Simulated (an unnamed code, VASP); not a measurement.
# One calculation of BN, two programs

The input INCAR:

```
SYSTEM = BN
ALGO = Normal ; EDIFF = 1E-7
EDIFFG = -0.01 ; ENCUT = 910
GGA = PS ; GGA_COMPAT = .False.
IBRION = 2 ; ISIF = 3
ISMEAR = 0 ; LASPH = .True.
LCHARG = .False. ; LREAL = .False.
LWAVE = .False. ; NELM = 120
NELMIN = 4 ; NSW = 100
PREC = Accurate ; SIGMA = 0.05
```

KPOINTS

```
k-points
0
Gamma
  12 12 4
  0 0 0
```

File POSCAR:

```
BN
1.0
    2.5185572501     -0.0216202736     -0.0023755656
   -1.2780023313      2.2002419519     -0.0215270642
   -0.0066581458     -0.0735132211      6.9621305882
B N
2 2
Direct
    0.3414068438      0.6814428536      0.2567042592
    0.6806392869      0.3338016562      0.7526841826
    0.3445108653      0.7012316985      0.7560975615
    0.6334430041      0.2835237917      0.2345139967
```

Input for the unnamed code:

```yaml
crystal:
  lattice:
    - [2.5185572501, -0.0216202736, -0.0023755656]
    - [-1.2780023313, 2.2002419519, -0.0215270642]
    - [-0.0066581458, -0.0735132211, 6.9621305882]
  atoms:
    - { symbol: B, position: [0.3414068438, 0.6814428536, 0.2567042592] }
    - { symbol: B, position: [0.6806392869, 0.3338016562, 0.7526841826] }
    - { symbol: "N", position: [0.3445108653, 0.7012316985, 0.7560975615] }
    - { symbol: "N", position: [0.6334430041, 0.2835237917, 0.2345139967] }
basis:
  ecutwfc: 420
kpoints:
  mp_grid: { grid: [12, 12, 4] }
hamiltonian:
  xc: pbesol
scf:
  occupations: { method: gaussian, width: 0.05 }
output:
  forces: true
  stress: true
  eigenvalues: true
relax:
  adjacent_minimum: "off"
  f_tol: 0.01
  max_steps: 80
  cell: { stress_tol: 0.1 }
```

Change from the starting cell: all atoms moved at random, sigma 0.05 Å a component, cell strained at random, sigma 0.01; relaxed back.

Alike in both runs: task relaxation of cell and atoms; functional PBEsol; k mesh 12 × 12 × 4; occupations gaussian, width 0.05 eV; no spin polarisation.

|  | VASP | unnamed code |
| --- | --- | --- |
| version | VASP 6.6.1 | unnamed code |
| potentials or method | VASP PAW PBE potentials, release 64 (B_h, N_h) | scalar-relativistic, plane waves, PAW |
| plane-wave cutoff (eV) | 910 | 420 |
| valence electrons in the cell | 16 | 16 |

```csv
,VASP,unnamed code,unnamed code less VASP
"gap on the k mesh at the Fermi level, each at its own relaxed structure (eV)",4.16,4.26,+0.093
relaxed volume (Å³/atom),9.33,9.52,+0.185
relaxed length of the cell vector where the two differ most in proportion (Å),6.873,7.011,+0.1380
```

VASP's potentials were made for PBE, not for PBEsol.

Noted on VASP's run: the cutoff is under 1.25 times that of the potentials, so the pressure is a little rough.

How long it took:

- unnamed code: 68 s of wall time on 4 threads of an Arm Neoverse N1, started by `dft run input.yaml --threads 4 --pin off --max-ram 5120MiB --backend cpu --events-out ev --progress --plain --runs-dir out`.

Each time is that of a single run on a shared host, so it is rough. The unnamed code's time covers its whole relaxation, of 9 steps. The unnamed code was a development build.
